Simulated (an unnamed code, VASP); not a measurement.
**Two plane-wave programs on Cs2Cu**

```
Cs Cu
1.0
     0.00000    5.81444    5.81444
     5.81444    0.00000    5.81444
     5.81444    5.81444    0.00000
Cs Cu
4 2
Direct
  0.62500 0.62500 0.62500
  0.12500 0.62500 0.62500
  0.62500 0.62500 0.12500
  0.62500 0.12500 0.62500
  0.00000 0.00000 0.00000
  0.25000 0.25000 0.25000
```

Alike in both runs: functional PBE; k mesh 4 × 4 × 4; occupations gaussian, width 0.1 eV; no spin polarisation.

The unnamed code relaxed the structure, and its values are those at the end. VASP's run is a single point on that final structure, the one shown.

```csv
,VASP,unnamed code
version,VASP 6.6.1,unnamed code
potentials or method,"VASP PAW PBE potentials, release 64 (Cs_sv, Cu)","scalar-relativistic, plane waves, PAW"
plane-wave cutoff (eV),520,420
valence electrons in the cell,58,74
```

```tsv
	VASP	unnamed code	unnamed code less VASP
gap on the k mesh at the Fermi level (eV)	none	none	-
pressure (GPa)	0.2	0.2	+0.01
```

A gap of «none» marks a metal or a gap that the smearing closes. The functional is the same, so the differences come from potentials, cutoffs and numerics. VASP's potentials hold 58 valence electrons a cell and the unnamed code's 74, so a difference there can come from the potentials and not from the codes.

Neither program's run includes spin-orbit coupling.

Cost of the runs:

- unnamed code: 41 s of wall time on 1 thread of an AMD EPYC 9B14 (Zen 4), started by `dft run input.yaml --threads 1 --pin off --max-ram 2560MiB --backend cpu --events-out ev --progress --plain --runs-dir out`.

Each time is that of a single run on a shared host, so it is rough. The unnamed code's time covers its whole relaxation, of 8 steps. The unnamed code was a development build.
